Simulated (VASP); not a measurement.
The system is SnCl4, in a box.

```
Sn Cl
1.0
    14.20770    0.00000    0.00000
     0.00000   14.70770    0.00000
     0.00000    0.00000   15.20770
Sn Cl
1 4
Direct
  0.50265 0.50433 0.50078
  0.53654 0.36810 0.57034
  0.62340 0.60697 0.52574
  0.36311 0.56276 0.55569
  0.48725 0.47970 0.35099
```

Base run:

| Quantity | Value |
| --- | --- |
| Program | VASP 6.6.1 |
| Functional | HSE06 |
| Dispersion | D3(BJ) |
| Potentials or basis | VASP PAW PBE potentials, release 64 (Sn_d, Cl) |
| Cutoff | 400 eV |
| k mesh | 1 × 1 × 1 |
| Occupations | gaussian, width 0.005 eV |
| Spin | no spin polarisation |

Its results: gap between the frontier levels 5.51 eV; largest force 0.449 eV/Å.

The run is repeated on the same cell with these changes: functional from HSE06 to revPBE; further incar settings from ALGO = Normal; EDIFF = 1e-06; NBANDS = 29 to ALGO = Normal; EDIFF = 1e-06; NBANDS = 29; NELMDL = -8. What comes out?

Gap between the frontier levels 4.03 eV; largest force 0.073 eV/Å.

Caveats: the PAW data sets were made with another functional, which shifts forces and pressure a little; spin-orbit coupling is left out, which moves the levels of the heavy elements.

Wall time of the runs with 5 atoms in the input: revPBE+D3(BJ) single point, 5.1 min on one MPI rank of Intel Xeon 8481C; HSE06+D3(BJ) single point, 15 min on one MPI rank of Intel Xeon (Emerald Rapids). Launch command: `mpirun -np 1 vasp_gam > vasp.out`. Each time covers all that its run computed. The hosts were shared with other jobs, which can slow a run.
